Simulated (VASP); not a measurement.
Write the native input for VASP 6.6.1 that does the following.

```yaml
Task: relaxation of cell and atoms
Functional: PBE
Potentials_or_basis: VASP PAW PBE potentials, release 64 (Be, Te, S)
Cutoff: 600 eV
k_mesh: 4 × 4 × 2
Occupations: gaussian, width 0.15 eV
Spin: no spin polarisation
Dipole_correction: no
Further_INCAR_settings: ALGO = Normal; EDIFF = 1e-07; IBRION = 2; EDIFFG = -0.08; NSW = 36; ISIF = 3
```

The structure of Be3Te2S lies in POSCAR:

```
Be3Te2S
1.0
    3.9147432800      0.0000000000      0.0000000000
   -1.9573716400      3.3902671300      0.0000000000
    0.0000000000      0.0000000000      9.5194314000
Be Te S
3 2 1
Direct
    0.0000000000      0.0000000000      0.2491550000
    0.6666666700      0.3333333300      0.5995470300
    0.3333333300      0.6666666700      0.9000859900
    0.0000000000      0.0000000000      0.9951270200
    0.6666666700      0.3333333300      0.3427090000
    0.3333333300      0.6666666700      0.6633769900
```

The cell was generated, and may not be a known phase.

These files were run (other wordings do the same):

INCAR

```
SYSTEM = Be3Te2S
PREC     = Accurate       ! precision mode
ENCUT    = 600            ! plane-wave cutoff, eV
EDIFF    = 1E-7           ! SCF threshold, eV
ISMEAR   = 0              ! smearing method
SIGMA    = 0.15           ! smearing width, eV
LREAL    = .False.        ! projectors in reciprocal space
LASPH    = .True.         ! aspherical terms in the spheres
NELM     = 120            ! most SCF steps
ALGO     = Normal         ! electronic algorithm
ISIF     = 3              ! what is computed and relaxed
LWAVE    = .False.        ! write WAVECAR
LCHARG   = .False.        ! write CHGCAR
GGA      = PE             ! functional
IBRION   = 2              ! ionic algorithm
NSW      = 36             ! ionic steps
EDIFFG   = -0.08          ! ionic threshold
GGA_COMPAT= .False.      
NELMIN   = 4
```

KPOINTS

```
Automatic mesh
0
Gamma
  4 4 2
  0 0 0
```

Potentials or basis: VASP PAW PBE potentials, release 64 (Be, Te, S).

Run with:

```bash
$ cat potpaw_PBE.64/Be/POTCAR potpaw_PBE.64/Te/POTCAR potpaw_PBE.64/S/POTCAR > POTCAR
$ mpirun -np 1 vasp_std > vasp.out
```

Results of the run:

The relaxed volume is 20.11 Å³/atom, the relaxed cell is a = 3.861 Å, b = 3.861 Å, c = 9.345 Å, α = 90.00°, β = 90.00°, γ = 120.00° and the space group after relaxing (to 0.1 Å) is P3m1 (No. 156). The energy gained by relaxing is 19.0 meV/atom and the ionic steps are 6. The pressure after relaxing is -0.1 GPa, the largest force after relaxing is 0.074 eV/Å and the band gap on the k mesh is 1.70 eV (least direct gap 1.90 eV).

Caveat: the k points lie up to 0.47 Å⁻¹ apart in the final cell; spin-orbit coupling is left out, which moves the levels of the heavy elements; the relaxation stopped at a loose force limit of 0.08 eV/Å, so its end isn't a converged minimum.

It took 2.1 min on 1 thread of Intel(R) Xeon(R) Processor (Emerald Rapids), on a shared host, peak memory 0.29 GiB.
